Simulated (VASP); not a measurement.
# Pd (Fm-3m) in VASP: further runs

The runs below take Pd through single point, with LDA.

Everything below comes from runs of VASP 6.6.1. Logs are shortened: lines on timing, memory, paths and dates and some standing lists are left out, and cuts for length are marked.

**1. The cell of the first run**

The structure is cubic, space group Fm-3m (No. 225). Conventional cell: a = 3.840 Å, b = 3.840 Å, c = 3.840 Å, α = 90.00°, β = 90.00°, γ = 90.00°. Pd (site symmetry m-3m) has 12 Pd at 2.72 Å within 3.6 Å.

**2. Single point, LDA**

The input, INCAR:

```
SYSTEM = Pd
PREC = Accurate
ENCUT = 500
EDIFF = 1E-6
ISMEAR = -1
SIGMA = 0.05
LREAL = .False.
LASPH = .True.
NELM = 120
ALGO = Normal
ISIF = 2
LWAVE = .False.
LCHARG = .False.
GGA = CA
NBANDS = 11
GGA_COMPAT = .False.
```

The input, KPOINTS:

```
Automatic mesh
0
Gamma
  22 22 22
  0 0 0
```

The input, POSCAR:

```
Pd
1.0
    0.0000000000      1.9200997764      1.9200997764
    1.9200997764      0.0000000000      1.9200997764
    1.9200997764      1.9200997764      0.0000000000
Pd
1
Direct
    0.0000000000      0.0000000000      0.0000000000
```

Potentials or basis: VASP PAW LDA potentials, release 64 (Pd).

Run with:

```console
$ cat potpaw_LDA.64/Pd/POTCAR > POTCAR
$ mpirun -np 1 vasp_std > vasp.out
```

OUTCAR:

```text
SYSTEM = Pd
   PREC = Accurate
   ENCUT = 500
   EDIFF = 1E-6
   ISMEAR = -1
   LREAL = .False.
   LASPH = .True.
   NELM = 120
   ISIF = 2
   GGA = CA

 ion  position               nearest neighbor table
   1  0.000  0.000  0.000-

  LATTYP: Found a face centered cubic cell.
 ALAT       =     3.8401995528

  Lattice vectors:

 A1 = (   0.0000000000,   1.9200997764,   1.9200997764)
 A2 = (   1.9200997764,   0.0000000000,   1.9200997764)
 A3 = (   1.9200997764,   1.9200997764,   0.0000000000)

Analysis of symmetry for initial positions (statically):
=====================================================================
 Subroutine PRICEL returns:
 Original cell was already a primitive cell.

 Routine SETGRP: Setting up the symmetry group for a
 face centered cubic supercell.

 Subroutine GETGRP returns: Found 48 space group operations
 (whereof 48 operations were pure point group operations)
 out of a pool of 48 trial point group operations.

The static configuration has the point symmetry O_h .

Analysis of symmetry for dynamics (positions and initial velocities):
=====================================================================
 Subroutine PRICEL returns:
 Original cell was already a primitive cell.

 Routine SETGRP: Setting up the symmetry group for a
 face centered cubic supercell.

 Subroutine GETGRP returns: Found 48 space group operations
 (whereof 48 operations were pure point group operations)
 out of a pool of 48 trial point group operations.

The dynamic configuration has the point symmetry O_h .

 Subroutine INISYM returns: Found 48 space group operations
 (whereof 48 operations are pure point group operations),
 and found     1 'primitive' translations

----------------------------------------------------------------------------------------

                                     Primitive cell

  volume of cell :      14.1580

  direct lattice vectors                    reciprocal lattice vectors
     0.000000000  1.920099776  1.920099776    -0.260403134  0.260403134  0.260403134
     1.920099776  0.000000000  1.920099776     0.260403134 -0.260403134  0.260403134
     1.920099776  1.920099776  0.000000000     0.260403134  0.260403134 -0.260403134

  length of vectors
     2.715431145  2.715431145  2.715431145     0.451031459  0.451031459  0.451031459

  position of ions in fractional coordinates (direct lattice)
     0.000000000  0.000000000  0.000000000

  ion indices of the primitive-cell ions
   primitive index   ion index
                 1           1

----------------------------------------------------------------------------------------

 KPOINTS: Automatic mesh

Automatic generation of k-mesh.
 Grid dimensions read from file:
 generate k-points for:   22   22   22

 Generating k-lattice:

  Cartesian coordinates                     Fractional coordinates (reciprocal lattice)
    -0.011836506  0.011836506  0.011836506     0.045454545  0.000000000  0.000000000
     0.011836506 -0.011836506  0.011836506     0.000000000  0.045454545  0.000000000
     0.011836506  0.011836506 -0.011836506     0.000000000  0.000000000  0.045454545

  Length of vectors
     0.020501430  0.020501430  0.020501430

  Shift w.r.t. Gamma in fractional coordinates (k-lattice)
     0.000000000  0.000000000  0.000000000

 Subroutine IBZKPT returns following result:
 ===========================================

 Found    328 irreducible k-points:

 Following reciprocal coordinates:
            Coordinates               Weight
  0.000000  0.000000  0.000000      1.000000
  0.045455  0.000000  0.000000      8.000000
  0.090909  0.000000  0.000000      8.000000
  0.136364  0.000000  0.000000      8.000000
  0.181818  0.000000  0.000000      8.000000
  0.227273  0.000000  0.000000      8.000000
[... 16 lines left out ...]
  0.500000  0.045455  0.000000     24.000000
 -0.454545  0.045455  0.000000     24.000000
 [... further k-points ...]
   k-points           NKPTS =    328   k-points in BZ     NKDIM =    328   number of bands    NBANDS=     11
   number of dos      NEDOS =    301   number of ions     NIONS =      1
   total plane-waves  NPLWV =   8000
   dimension x,y,z NGX =    20 NGY =   20 NGZ =   20
   dimension x,y,z NGXF=    40 NGYF=   40 NGZF=   40
   ions per type =               1
   NGX,Y,Z   is equivalent  to a cutoff of  12.24, 12.24, 12.24 a.u.
   NGXF,Y,Z  is equivalent  to a cutoff of  24.49, 24.49, 24.49 a.u.
 SYSTEM =  Pd
   PREC   = accura    normal or accurate (medium, high low for compatibility)
   ISTART =      0    job   : 0-new  1-cont  2-samecut
   ICHARG =      2    charge: 1-file 2-atom 10-const
   ISPIN  =      1    spin polarized calculation?
   LNONCOLLINEAR =      F non collinear calculations
   LSORBIT =      F    spin-orbit coupling
   LASPH  =      T    aspherical Exc in radial PAW
   ENCUT  =  500.0 eV  36.75 Ry    6.06 a.u.   4.95  4.95  4.95*2*pi/ulx,y,z
   NELM   =    120;   NELMIN=  2; NELMDL= -5     # of ELM steps
   EDIFF  = 0.1E-05   stopping-criterion for ELM
   LREAL  =      F    real-space projection
   EDIFFG = 0.1E-04   stopping-criterion for IOM
   NSW    =      0    number of steps for IOM
   IBRION =     -1    ionic relax: 0-MD 1-quasi-New 2-CG
   NFREE  =      0    steps in history (QN), initial steepest desc. (CG)
   ISIF   =      2    stress and relaxation
   ISYM   =      2    0-nonsym 1-usesym 2-fastsym
   POTIM  = 0.5000    time-step for ionic-motion
   TEBEG  =    0.0;   TEEND  =   0.0 temperature during run
   PSTRESS=    0.0 pullay stress
   NELECT =      10.0000    total number of electrons
   NUPDOWN=      -1.0000    fix difference up-down
   EMIN   =  10.00;   EMAX   =-10.00  energy-range for DOS
   EFERMI =   0.00;   METHOD = LEGACY
   ISMEAR =    -1;   SIGMA  =   0.05  broadening in eV -4-tet -1-fermi 0-gaus
   EFERMI_NEDOS =   21; number of points for ismear=-14 and -15
   IALGO  =     38    algorithm
   IMIX   =      4    mixing-type and parameters
     AMIX     =   0.40;   BMIX     =  1.00
     AMIX_MAG =   1.60;   BMIX_MAG =  1.00
  volume/ion in A,a.u.               =      14.16        95.54
  Fermi-wavevector in a.u.,A,eV,Ry     =   1.457945  2.755116 28.920579  2.125603
  Thomas-Fermi vector in A             =   2.574687
   LORBIT       =      0    0 simple, 1 ext, 2 COOP (PROOUT), +10 PAW based schemes
   GGA     = CA    functional components
   LHFCALC =     F    Hartree Fock is set to
   AEXX    =    0.0000 exact exchange contribution
   IVDW    =     0    specifies the selected vdW correction
   LEPSILON=     F    determine dielectric tensor
   LRPA    =     F    only Hartree local field effects (RPA)
 non-spin polarized calculation
  energy-cutoff  :      500.00
  volume of cell :       14.16
 maximum number of plane-waves:       370
   NGX =  9   NGY =  9   NGZ =  9

 number of electron      10.0000005 magnetization

 Free energy of the ion-electron system (eV)
  ---------------------------------------------------
  ext. energy  EPLUGINS =         0.00000000
  ---------------------------------------------------
  free energy    TOTEN  =        -6.50150952 eV

  energy without entropy =       -6.48236300  energy(sigma->0) =       -6.49193626

 E-fermi :  10.3246     XC(G=0): -13.7687

 val. band max:       10.3224378452   @ k =   0.4545   0.1364   0.0000
 cond. band min:      10.3263792490   @ k =   0.3636   0.1818   0.0455
 fundamental gap:      0.0039414038
 Fermi energy:        10.3246412244

 k-point     1 :       0.0000    0.0000    0.0000
  band No.  band energies     occupation
      1       2.7504      2.00000
      2       7.2483      2.00000
      3       7.2483      2.00000
      4       7.2483      2.00000
      5       9.0073      2.00000
      6       9.0073      2.00000
      7      27.4489      0.00000
      8      32.4049      0.00000
      9      32.4049      0.00000
     10      32.4049      0.00000
     11      35.9391      0.00000

 k-point     2 :       0.0455    0.0000    0.0000
  band No.  band energies     occupation
      1       2.8288      2.00000
      2       7.2185      2.00000
      3       7.2768      2.00000
      4       7.2768      2.00000
      5       8.9928      2.00000
      6       8.9928      2.00000
      7      27.5419      0.00000
      8      31.8851      0.00000
      9      32.5018      0.00000
     10      32.5018      0.00000
     11      35.9548      0.00000

 k-point     3 :       0.0909    0.0000    0.0000
  band No.  band energies     occupation
      1       3.0581      2.00000
      2       7.1390      2.00000
      3       7.3551      2.00000
      4       7.3551      2.00000
      5       8.9576      2.00000
      6       8.9576      2.00000
      7      27.7869      0.00000
      8      30.7187      0.00000
      9      32.7837      0.00000
     10      32.7837      0.00000
     11      35.9704      0.00000

 k-point     4 :       0.1364    0.0000    0.0000
  band No.  band energies     occupation
      1       3.4183      2.00000
      2       7.0407      2.00000
      3       7.4600      2.00000
      4       7.4600      2.00000
      5       8.9280      2.00000
      6       8.9280      2.00000
      7      28.0241      0.00000
      8      29.4062      0.00000
      9      33.2214      0.00000
     10      33.2214      0.00000
     11      35.9734      0.00000
[... 239 lines left out ...]
 k-point    22 :       0.4545    0.0455    0.0000
  band No.  band energies     occupation
      1       4.7065      2.00000
      2       7.1867      2.00000
      3       7.2916      2.00000
      4       9.5784      2.00000
      5      10.2651      1.53356
      6      11.1673      0.00000
      7      18.6775      0.00000
      8      27.0402      0.00000
      9      31.4706      0.00000
     10      31.8170      0.00000
     11      35.9671      0.00000

 k-point    23 :       0.5000    0.0455    0.0000
  band No.  band energies     occupation
      1       4.6803      2.00000
      2       7.1599      2.00000
      3       7.2546      2.00000
      4       9.8102      1.99993
      5      10.3041      1.20226
      6      11.6489      0.00000
      7      17.9470      0.00000
      8      26.9071      0.00000
      9      31.3677      0.00000
     10      31.4389      0.00000
     11      35.9673      0.00000

 k-point    24 :      -0.4545    0.0455    0.0000
  band No.  band energies     occupation
      1       4.6864      2.00000
      2       7.1728      2.00000
      3       7.2542      2.00000
      4       9.8125      1.99993
      5      10.2271      1.75112
      6      11.5604      0.00000
      7      18.1055      0.00000
      8      26.9312      0.00000
      9      31.2135      0.00000
     10      31.7088      0.00000
     11      35.9667      0.00000

 [... further k-points ...]

------------------------ aborting loop because EDIFF is reached ----------------------------------------

  FORCE on cell =-STRESS in cart. coord.  units (eV):
  Direction    XX          YY          ZZ          XY          YZ          ZX
  --------------------------------------------------------------------------------------
  -------------------------------------------------------------------------------------
  Total        0.0269091      0.0269091      0.0269091      0.0000000      0.0000000      0.0000000
  in kB        3.0451529      3.0451529      3.0451529      0.0000000      0.0000000      0.0000000
  external PRESSURE =       3.0451529 kB  Pullay stress =       0.0000000 kB

 VOLUME and BASIS-vectors are now :
 -----------------------------------------------------------------------------
  energy-cutoff  :      500.00
  volume of cell :       14.16
      direct lattice vectors                 reciprocal lattice vectors
     0.000000000  1.920099776  1.920099776    -0.260403134  0.260403134  0.260403134
     1.920099776  0.000000000  1.920099776     0.260403134 -0.260403134  0.260403134
     1.920099776  1.920099776  0.000000000     0.260403134  0.260403134 -0.260403134

 POSITION                                       TOTAL-FORCE (eV/Angst)
 -----------------------------------------------------------------------------------
      0.00000      0.00000      0.00000         0.000000      0.000000      0.000000
 -----------------------------------------------------------------------------------
    total drift:                                0.000000     -0.000000      0.000000

  FREE ENERGIE OF THE ION-ELECTRON SYSTEM (eV)
  ---------------------------------------------------
  free  energy   TOTEN  =        -6.5015095170 eV

  energy  without entropy=       -6.4823629967  energy(sigma->0) =       -6.49193626
```

It took 29 s on 1 thread of Intel Xeon 8481C, shared host; peak memory 0.16 GiB.

What came out:

* Free energy: -6.5015 eV
* Pressure: 0.3 GPa
* Band gap on the k mesh: zero (bands 5 and 6 overlap by 1.71 eV)

**3. Single point, LDA**

The input, INCAR:

```
SYSTEM = Pd
ALGO     = Normal         ! electronic algorithm
EDIFF    = 1E-6           ! SCF threshold, eV
ENCUT    = 500            ! plane-wave cutoff, eV
GGA_COMPAT= .FALSE.      
ISIF     = 2              ! what is computed and relaxed
ISMEAR   = -1             ! smearing method
LASPH    = .TRUE.         ! aspherical terms in the spheres
LCHARG   = .FALSE.        ! write CHGCAR
LREAL    = .FALSE.        ! projectors in reciprocal space
LWAVE    = .FALSE.        ! write WAVECAR
NBANDS   = 11             ! bands
NELM     = 120            ! most SCF steps
PREC     = Accurate       ! precision mode
SIGMA    = 0.05           ! smearing width, eV
```

The input, KPOINTS:

```
k-points
0
G
  22 22 22
  0 0 0
```

POSCAR is that of step 2.

Potentials or basis: VASP PAW LDA potentials, release 64 (Pd).

Run with:

```console
$ cat potpaw_LDA.64/Pd/POTCAR > POTCAR
$ mpirun -np 1 vasp_std > vasp.out
```

Wall time 29 s (1 thread of Intel Xeon 8481C, shared host); peak memory 0.16 GiB.

The run converged. Its results:

```yaml
Free_energy: -6.5015 eV
Pressure: 0.3 GPa
Band_gap_on_the_k_mesh: zero (bands 5 and 6 overlap by 1.71 eV)
```

Levels at points of the mesh, in eV from the Fermi level:
```tsv
k point	band 2	band 3	band 4	band 5	band 6	band 7	band 8	band 9
(0.00, 0.00, 0.00)	-3.08	-3.08	-3.08	-1.32	-1.32	17.12	22.08	22.08
(0.50, 0.00, 0.00)	-3.12	-3.12	-0.02	-0.02	0.84	7.58	16.51	21.30
(0.50, 0.50, 0.00)	-5.51	-0.04	0.31	0.31	3.23	11.14	13.27	13.27
```
